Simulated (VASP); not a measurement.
# LaO3 (ReO3 type) (Pm-3m) in VASP: notebook

LaO3 (ReO3 type) is run at these levels: PBE; tasks: single point.

Program: VASP 6.6.1. These are calculated values, not measurements. Logs are shortened: lines on timing, memory, paths and dates and some standing lists are left out, and cuts for length are marked.

### 1 The cell of the first run

It takes space group Pm-3m (No. 221, cubic). Conventional cell: a = 4.400 Å, b = 4.400 Å, c = 4.400 Å, α = 90.00°, β = 90.00°, γ = 90.00°. Within 2.9 Å of La (site symmetry m-3m) lie 6 O at 2.20 Å. O (site symmetry 4/mmm) has 2 La at 2.20 Å within 2.9 Å.

### 2 Single point, PBE

Contents of INCAR:

```
SYSTEM = LaO3
ALGO = Normal ; EDIFF = 1E-7
ENCUT = 520 ; GGA = PE
ISIF = 2 ; ISMEAR = -1
LASPH = .True. ; LCHARG = .False.
LREAL = .False. ; LWAVE = .False.
NBANDS = 22 ; NELM = 80
PREC = Accurate ; SIGMA = 0.06122561905347299
```

Contents of KPOINTS:

```
k-points
0
Gamma
  12 12 12
  0 0 0
```

Contents of POSCAR:

```
LaO3
1.0
    4.3995434326      0.0000000000      0.0000000000
    0.0000000000      4.3995434326      0.0000000000
    0.0000000000      0.0000000000      4.3995434326
La O
1 3
Direct
    0.0000000000      0.0000000000      0.0000000000
    0.5000000000      0.0000000000      0.0000000000
    0.0000000000      0.5000000000      0.0000000000
    0.0000000000      0.0000000000      0.5000000000
```

Potentials or basis: VASP PAW PBE potentials, release 64 (La, O).

Run with:

```console
> cat potpaw_PBE.64/La/POTCAR potpaw_PBE.64/O/POTCAR > POTCAR
> mpirun -np 1 vasp_std > vasp.out
```

OUTCAR:

```text
SYSTEM = LaO3
   EDIFF = 1E-7
   ENCUT = 520
   GGA = PE
   ISIF = 2
   ISMEAR = -1
   LASPH = .True.
   LREAL = .False.
   NELM = 80
   PREC = Accurate

 ion  position               nearest neighbor table
   1  0.000  0.000  0.000-   2 2.20   3 2.20   4 2.20   4 2.20   3 2.20   2 2.20
   2  0.500  0.000  0.000-   1 2.20   1 2.20
   3  0.000  0.500  0.000-   1 2.20   1 2.20
   4  0.000  0.000  0.500-   1 2.20   1 2.20

  LATTYP: Found a simple cubic cell.
 ALAT       =     4.3995434326

  Lattice vectors:

 A1 = (   4.3995434326,   0.0000000000,   0.0000000000)
 A2 = (   0.0000000000,   4.3995434326,   0.0000000000)
 A3 = (   0.0000000000,   0.0000000000,   4.3995434326)

Analysis of symmetry for initial positions (statically):
=====================================================================
 Subroutine PRICEL returns:
 Original cell was already a primitive cell.

 Routine SETGRP: Setting up the symmetry group for a
 simple cubic supercell.

 Subroutine GETGRP returns: Found 48 space group operations
 (whereof 48 operations were pure point group operations)
 out of a pool of 48 trial point group operations.

The static configuration has the point symmetry O_h .

Analysis of symmetry for dynamics (positions and initial velocities):
=====================================================================
 Subroutine PRICEL returns:
 Original cell was already a primitive cell.

 Routine SETGRP: Setting up the symmetry group for a
 simple cubic supercell.

 Subroutine GETGRP returns: Found 48 space group operations
 (whereof 48 operations were pure point group operations)
 out of a pool of 48 trial point group operations.

The dynamic configuration has the point symmetry O_h .

 Subroutine INISYM returns: Found 48 space group operations
 (whereof 48 operations are pure point group operations),
 and found     1 'primitive' translations

----------------------------------------------------------------------------------------

                                     Primitive cell

  volume of cell :      85.1575

  direct lattice vectors                    reciprocal lattice vectors
     4.399543433  0.000000000  0.000000000     0.227296313  0.000000000  0.000000000
     0.000000000  4.399543433  0.000000000     0.000000000  0.227296313  0.000000000
     0.000000000  0.000000000  4.399543433     0.000000000  0.000000000  0.227296313

  length of vectors
     4.399543433  4.399543433  4.399543433     0.227296313  0.227296313  0.227296313

  position of ions in fractional coordinates (direct lattice)
     0.000000000  0.000000000  0.000000000
     0.500000000  0.000000000  0.000000000
     0.000000000  0.500000000  0.000000000
     0.000000000  0.000000000  0.500000000

  ion indices of the primitive-cell ions
   primitive index   ion index
                 1           1
                 2           2
                 3           3
                 4           4

----------------------------------------------------------------------------------------

 KPOINTS: k-points

Automatic generation of k-mesh.
 Grid dimensions read from file:
 generate k-points for:   12   12   12

 Generating k-lattice:

  Cartesian coordinates                     Fractional coordinates (reciprocal lattice)
     0.018941359  0.000000000  0.000000000     0.083333333  0.000000000  0.000000000
     0.000000000  0.018941359  0.000000000     0.000000000  0.083333333  0.000000000
     0.000000000  0.000000000  0.018941359     0.000000000  0.000000000  0.083333333

  Length of vectors
     0.018941359  0.018941359  0.018941359

  Shift w.r.t. Gamma in fractional coordinates (k-lattice)
     0.000000000  0.000000000  0.000000000

 Subroutine IBZKPT returns following result:
 ===========================================

 Found     84 irreducible k-points:

 Following reciprocal coordinates:
            Coordinates               Weight
  0.000000  0.000000  0.000000      1.000000
  0.083333  0.000000  0.000000      6.000000
  0.166667  0.000000  0.000000      6.000000
  0.250000  0.000000  0.000000      6.000000
  0.333333  0.000000  0.000000      6.000000
  0.416667  0.000000  0.000000      6.000000
[... 16 lines left out ...]
  0.333333  0.333333  0.000000     12.000000
  0.416667  0.333333  0.000000     24.000000
 [... further k-points ...]
   k-points           NKPTS =     84   k-points in BZ     NKDIM =     84   number of bands    NBANDS=     22
   number of dos      NEDOS =    301   number of ions     NIONS =      4
   total plane-waves  NPLWV =  46656
   dimension x,y,z NGX =    36 NGY =   36 NGZ =   36
   dimension x,y,z NGXF=    72 NGYF=   72 NGZF=   72
   ions per type =               1   3
   NGX,Y,Z   is equivalent  to a cutoff of  13.60, 13.60, 13.60 a.u.
   NGXF,Y,Z  is equivalent  to a cutoff of  27.21, 27.21, 27.21 a.u.
 SYSTEM =  LaO3
   PREC   = accura    normal or accurate (medium, high low for compatibility)
   ISTART =      0    job   : 0-new  1-cont  2-samecut
   ICHARG =      2    charge: 1-file 2-atom 10-const
   ISPIN  =      1    spin polarized calculation?
   LNONCOLLINEAR =      F non collinear calculations
   LSORBIT =      F    spin-orbit coupling
   LASPH  =      T    aspherical Exc in radial PAW
   ENCUT  =  520.0 eV  38.22 Ry    6.18 a.u.   8.18  8.18  8.18*2*pi/ulx,y,z
   NELM   =     80;   NELMIN=  2; NELMDL= -5     # of ELM steps
   EDIFF  = 0.1E-06   stopping-criterion for ELM
   LREAL  =      F    real-space projection
   EDIFFG = 0.1E-05   stopping-criterion for IOM
   NSW    =      0    number of steps for IOM
   IBRION =     -1    ionic relax: 0-MD 1-quasi-New 2-CG
   NFREE  =      0    steps in history (QN), initial steepest desc. (CG)
   ISIF   =      2    stress and relaxation
   ISYM   =      2    0-nonsym 1-usesym 2-fastsym
   POTIM  = 0.5000    time-step for ionic-motion
   TEBEG  =    0.0;   TEEND  =   0.0 temperature during run
   PSTRESS=    0.0 pullay stress
   NELECT =      29.0000    total number of electrons
   NUPDOWN=      -1.0000    fix difference up-down
   EMIN   =  10.00;   EMAX   =-10.00  energy-range for DOS
   EFERMI =   0.00;   METHOD = LEGACY
   ISMEAR =    -1;   SIGMA  =   0.06  broadening in eV -4-tet -1-fermi 0-gaus
   EFERMI_NEDOS =   21; number of points for ismear=-14 and -15
   IALGO  =     38    algorithm
   IMIX   =      4    mixing-type and parameters
     AMIX     =   0.40;   BMIX     =  1.00
     AMIX_MAG =   1.60;   BMIX_MAG =  1.00
  volume/ion in A,a.u.               =      21.29       143.67
  Fermi-wavevector in a.u.,A,eV,Ry     =   1.143229  2.160389 17.782440  1.306972
  Thomas-Fermi vector in A             =   2.279925
   LORBIT       =      0    0 simple, 1 ext, 2 COOP (PROOUT), +10 PAW based schemes
   GGA     = PE    functional components
   LHFCALC =     F    Hartree Fock is set to
   AEXX    =    0.0000 exact exchange contribution
   IVDW    =     0    specifies the selected vdW correction
   LEPSILON=     F    determine dielectric tensor
   LRPA    =     F    only Hartree local field effects (RPA)
 non-spin polarized calculation
  energy-cutoff  :      520.00
  volume of cell :       85.16
 maximum number of plane-waves:      2320
 NGX is ok and might be reduce to    36
   NGX = 17   NGY = 17   NGZ = 17

 number of electron      28.9999980 magnetization

 Free energy of the ion-electron system (eV)
  ---------------------------------------------------
  ext. energy  EPLUGINS =         0.00000000
  ---------------------------------------------------
  free energy    TOTEN  =       -23.72170628 eV

  energy without entropy =      -23.62897978  energy(sigma->0) =      -23.67534303

 E-fermi :  -0.6424     XC(G=0):  -7.8302

 val. band max:       -0.6641523357   @ k =   0.4167   0.3333   0.1667
 cond. band min:      -0.6323210985   @ k =   0.3333   0.3333   0.1667
 fundamental gap:      0.0318312372
 Fermi energy:        -0.6424372141

 k-point     1 :       0.0000    0.0000    0.0000
  band No.  band energies     occupation
      1     -29.5223      2.00000
      2     -16.6498      2.00000
      3     -16.6498      2.00000
      4     -15.9646      2.00000
      5     -13.9784      2.00000
      6     -13.9784      2.00000
[... 14 lines left out ...]
     21       6.2433      0.00000
     22       6.4279      0.00000

 k-point     2 :       0.0833    0.0000    0.0000
  band No.  band energies     occupation
      1     -29.5187      2.00000
      2     -16.7745      2.00000
      3     -16.6493      2.00000
      4     -16.0486      2.00000
      5     -13.9759      2.00000
      6     -13.9759      2.00000
[... 14 lines left out ...]
     21       6.2427      0.00000
     22       6.4600      0.00000

 k-point     3 :       0.1667    0.0000    0.0000
  band No.  band energies     occupation
      1     -29.5086      2.00000
      2     -17.1086      2.00000
      3     -16.6482      2.00000
      4     -16.1392      2.00000
      5     -13.9693      2.00000
      6     -13.9693      2.00000
[... 14 lines left out ...]
     21       6.3233      0.00000
     22       6.4583      0.00000

 k-point     4 :       0.2500    0.0000    0.0000
  band No.  band energies     occupation
      1     -29.4949      2.00000
      2     -17.4942      2.00000
      3     -16.6468      2.00000
      4     -16.1760      2.00000
      5     -13.9602      2.00000
      6     -13.9602      2.00000
[... 14 lines left out ...]
     21       6.4575      0.00000
     22       6.4888      0.00000

 k-point     5 :       0.3333    0.0000    0.0000
  band No.  band energies     occupation
      1     -29.4810      2.00000
      2     -17.8142      2.00000
      3     -16.6456      2.00000
      4     -16.1902      2.00000
      5     -13.9510      2.00000
      6     -13.9510      2.00000
[... 417 lines left out ...]
 k-point    22 :       0.5000    0.2500    0.0000
  band No.  band energies     occupation
      1     -29.4393      2.00000
      2     -18.0826      2.00000
      3     -17.4727      2.00000
      4     -16.4075      2.00000
      5     -13.9238      2.00000
      6     -12.1779      2.00000
[... 14 lines left out ...]
     21       6.2529      0.00000
     22       6.4177      0.00000

 k-point    23 :       0.3333    0.3333    0.0000
  band No.  band energies     occupation
      1     -29.4394      2.00000
      2     -17.8286      2.00000
      3     -17.7729      2.00000
      4     -16.4122      2.00000
      5     -13.9238      2.00000
      6     -11.4600      2.00000
[... 14 lines left out ...]
     21       6.3125      0.00000
     22       6.3277      0.00000

 k-point    24 :       0.4167    0.3333    0.0000
  band No.  band energies     occupation
      1     -29.4291      2.00000
      2     -18.0091      2.00000
      3     -17.7972      2.00000
      4     -16.4151      2.00000
      5     -13.9171      2.00000
      6     -11.3969      2.00000
[... 14 lines left out ...]
     21       6.2695      0.00000
     22       6.3209      0.00000

 [... further k-points ...]

------------------------ aborting loop because EDIFF is reached ----------------------------------------

  FORCE on cell =-STRESS in cart. coord.  units (eV):
  Direction    XX          YY          ZZ          XY          YZ          ZX
  --------------------------------------------------------------------------------------
  -------------------------------------------------------------------------------------
  Total        1.0309046      1.0309046      1.0309046     -0.0000000      0.0000000      0.0000000
  in kB       19.3957337     19.3957337     19.3957337     -0.0000000      0.0000000      0.0000000
  external PRESSURE =      19.3957337 kB  Pullay stress =       0.0000000 kB

 VOLUME and BASIS-vectors are now :
 -----------------------------------------------------------------------------
  energy-cutoff  :      520.00
  volume of cell :       85.16
      direct lattice vectors                 reciprocal lattice vectors
     4.399543433  0.000000000  0.000000000     0.227296313  0.000000000  0.000000000
     0.000000000  4.399543433  0.000000000     0.000000000  0.227296313  0.000000000
     0.000000000  0.000000000  4.399543433     0.000000000  0.000000000  0.227296313

 POSITION                                       TOTAL-FORCE (eV/Angst)
 -----------------------------------------------------------------------------------
      0.00000      0.00000      0.00000         0.000000      0.000000      0.000000
      2.19977      0.00000      0.00000         0.000000      0.000000      0.000000
      0.00000      2.19977      0.00000         0.000000      0.000000      0.000000
      0.00000      0.00000      2.19977         0.000000      0.000000      0.000000
 -----------------------------------------------------------------------------------
    total drift:                                0.000000      0.000000     -0.000000

  FREE ENERGIE OF THE ION-ELECTRON SYSTEM (eV)
  ---------------------------------------------------
  free  energy   TOTEN  =       -23.7217062751 eV

  energy  without entropy=      -23.6289797820  energy(sigma->0) =      -23.67534303
```

It took 82 s on 1 thread of Intel Xeon 6975P-C (Granite Rapids), shared host; peak memory 0.32 GiB.

What came out:

- Free energy: -23.7217 eV
- Pressure: 1.9 GPa
- Band gap on the k mesh: zero (an odd number of electrons rules out a gap without spin polarisation)

Levels at points of the mesh, in eV from the Fermi level:
| k point | band 12 | band 13 | band 14 | band 15 | band 16 | band 17 |
| --- | --- | --- | --- | --- | --- | --- |
| (0.00, 0.00, 0.00) | -0.59 | -0.59 | 0.83 | 0.83 | 0.83 | 6.49 |
| (0.50, 0.00, 0.00) | -0.71 | -0.71 | -0.71 | 0.70 | 0.70 | 6.46 |
| (0.50, 0.50, 0.00) | -1.05 | -0.71 | -0.71 | 0.15 | 0.53 | 6.40 |
| (0.50, 0.50, 0.50) | -2.17 | -1.33 | 0.16 | 0.16 | 0.16 | 6.26 |

Caveat: spin-orbit coupling is left out, which moves the levels of the heavy elements; an odd number of electrons without spin polarisation forces a metal; a magnetic or distorted state may lie lower.

### 3 Single point, PBE

This run uses another cell than the first one, of 21.74 Å³/atom.

Contents of INCAR:

```
ALGO     = Normal         # electronic algorithm
EDIFF    = 1E-6           # SCF threshold, eV
ENCUT    = 520            # plane-wave cutoff, eV
GGA      = PE             # functional
ISIF     = 2              # what is computed and relaxed
ISMEAR   = -1             # smearing method
LASPH    = True           # aspherical terms in the spheres
LCHARG   = True           # write CHGCAR
LELF     = True           # ELF
LREAL    = False          # projectors in reciprocal space
LVHAR    = True         
LWAVE    = False          # write WAVECAR
NBANDS   = 22             # bands
NELM     = 80             # most SCF steps
PREC     = Accurate       # precision mode
SIGMA    = 0.06122561905347299 # smearing width, eV
```

Contents of KPOINTS:

```
k-points
0
Gamma
  12 12 12
```

Contents of POSCAR:

```
LaO3
1.0
    4.4305271537      0.0000000000      0.0000000000
    0.0000000000      4.4305271537      0.0000000000
    0.0000000000      0.0000000000      4.4305271537
La O
1 3
Direct
    0.0000000000      0.0000000000      0.0000000000
    0.5000000000      0.0000000000      0.0000000000
    0.0000000000      0.5000000000      0.0000000000
    0.0000000000      0.0000000000      0.5000000000
```

Potentials or basis: VASP PAW PBE potentials, release 64 (La, O).

Run with:

```console
> cat potpaw_PBE.64/La/POTCAR potpaw_PBE.64/O/POTCAR > POTCAR
> mpirun -np 1 vasp_std > vasp.out
```

Run time: 76 s. Hardware: 1 thread of Intel Xeon 6975P-C (Granite Rapids), shared host; peak memory 0.32 GiB.

It converged, with:

```
Free energy            : -23.7417 eV
Pressure               : 1.3 GPa
Band gap on the k mesh : zero (an odd number of electrons rules out a gap without spin polarisation)
```

Levels at points of the mesh, in eV from the Fermi level:
```csv
k point,band 11,band 12,band 13,band 14,band 15,band 16,band 17,band 18
"(0.00, 0.00, 0.00)",-0.55,-0.55,-0.55,0.76,0.76,0.76,6.47,6.63
"(0.50, 0.00, 0.00)",-0.74,-0.66,-0.66,-0.66,0.64,0.64,6.44,6.59
"(0.50, 0.50, 0.00)",-0.99,-0.99,-0.67,-0.67,0.17,0.49,6.39,6.41
"(0.50, 0.50, 0.50)",-2.08,-2.08,-1.33,0.17,0.17,0.17,6.26,6.39
```

Caveat: spin-orbit coupling is left out, which moves the levels of the heavy elements; an odd number of electrons without spin polarisation forces a metal; a magnetic or distorted state may lie lower.

### 4 Single point, PBE

This run uses another cell than the first one, of 22.20 Å³/atom.

Contents of INCAR:

```
SYSTEM = LaO3
PREC = Accurate
ENCUT = 520
EDIFF = 1E-6
ISMEAR = -1
SIGMA = 0.06122561905347299
LREAL = .False.
LASPH = .True.
NELM = 60
ALGO = Normal
ISIF = 2
LWAVE = .False.
LCHARG = .False.
GGA = PE
NBANDS = 22
```

Contents of KPOINTS:

```
Automatic mesh
0
Gamma
  12 12 12
  0 0 0
```

Contents of POSCAR:

```
LaO3
1.0
    4.4610834789      0.0000000000      0.0000000000
    0.0000000000      4.4610834789      0.0000000000
    0.0000000000      0.0000000000      4.4610834789
La O
1 3
Direct
    0.0000000000      0.0000000000      0.0000000000
    0.5000000000      0.0000000000      0.0000000000
    0.0000000000      0.5000000000      0.0000000000
    0.0000000000      0.0000000000      0.5000000000
```

Run with:

```console
> cat potpaw_PBE.64/La/POTCAR potpaw_PBE.64/O/POTCAR > POTCAR
> mpirun -np 1 vasp_std > vasp.out
```

Wall time 74 s (1 thread of Intel Xeon 6975P-C (Granite Rapids), shared host); peak memory 0.32 GiB.

Results (log left out):

* Free energy: -23.7552 eV
* Pressure: 0.8 GPa
* Band gap on the k mesh: zero (an odd number of electrons rules out a gap without spin polarisation)

Levels at points of the mesh, in eV from the Fermi level:
| k point | band 11 | band 12 | band 13 | band 14 | band 15 | band 16 | band 17 | band 18 |
| --- | --- | --- | --- | --- | --- | --- | --- | --- |
| (0.00, 0.00, 0.00) | -0.51 | -0.51 | -0.51 | 0.70 | 0.70 | 0.70 | 6.45 | 6.61 |
| (0.50, 0.00, 0.00) | -0.70 | -0.62 | -0.61 | -0.61 | 0.59 | 0.59 | 6.42 | 6.56 |
| (0.50, 0.50, 0.00) | -0.94 | -0.94 | -0.63 | -0.63 | 0.18 | 0.46 | 6.37 | 6.40 |
| (0.50, 0.50, 0.50) | -1.99 | -1.99 | -1.33 | 0.18 | 0.18 | 0.18 | 6.25 | 6.37 |

Caveat: spin-orbit coupling is left out, which moves the levels of the heavy elements; an odd number of electrons without spin polarisation forces a metal; a magnetic or distorted state may lie lower.

### 5 Summary

```csv
cell,gap on the mesh (eV),pressure (GPa)
"a = 4.400 Å, 4 atoms",none,1.9
"a = 4.431 Å, 4 atoms",none,1.3
"a = 4.461 Å, 4 atoms",none,0.8
```

Alike in all rows: task single point; level PBE; potentials or basis VASP PAW PBE potentials, release 64 (La, O); no spin polarisation; k mesh 12 × 12 × 12; cutoff (eV) 520; smearing fermi-dirac 0.0612256 eV.

Caveats: spin-orbit coupling is left out, which moves the levels of the heavy elements; an odd number of electrons without spin polarisation forces a metal; a magnetic or distorted state may lie lower.

Absolute energies hang on the potentials; compare differences alone.

The gap in the log of VASP goes by the Fermi energy; the results here count the filled bands.